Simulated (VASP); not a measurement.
Write the native input for VASP 6.6.1 that does the following.

```yaml
Task: single point
Functional: PBEsol
Potentials_or_basis: VASP PAW PBE potentials, release 64 (Al)
Cutoff: 500 eV
k_mesh: 20 × 20 × 20
Occupations: gaussian, width 0.15 eV
Spin: no spin polarisation
Dipole_correction: no
Further_INCAR_settings: ALGO = Normal; EDIFF = 1e-06; NBANDS = 8
```

The structure of Al lies in POSCAR:

```
Al
1.0
    0.0000000000      1.9430208000      2.0239800000
    1.9430208000      0.0000000000      2.0239800000
    1.9430208000      1.9430208000      0.0000000000
Al
1
Direct
    0.0000000000      0.0000000000      0.0000000000
```

This cell differs from its parent crystal: strain -0.040 along x and y, +0.000 along z.

The input as run:

INCAR

```
PREC = Accurate
ENCUT = 500
EDIFF = 1E-6
ISMEAR = 0
SIGMA = 0.15
LREAL = F
LASPH = T
NELM = 120
ALGO = Normal
ISIF = 2
LWAVE = F
LCHARG = F
GGA = PS
NBANDS = 8
GGA_COMPAT = F
```

KPOINTS

```
Automatic mesh
0
Gamma
  20 20 20
```

Potentials or basis: VASP PAW PBE potentials, release 64 (Al).

Command:

```sh
$ cat potpaw_PBE.64/Al/POTCAR > POTCAR
$ mpirun -np 1 vasp_std > vasp.out
```

It gave:

```yaml
Pressure: 5.5 GPa
Band_gap_on_the_k_mesh: zero (an odd number of electrons rules out a gap without spin polarisation)
```

Caveat: the cell differs from its parent crystal (strain -0.040 along x and y, +0.000 along z); the cell stands under pressure; the PAW data sets were made with another functional, which shifts forces and pressure a little.

Wall time 36 s on 1 thread of Intel Xeon 8481C (shared host), peak memory 0.17 GiB.
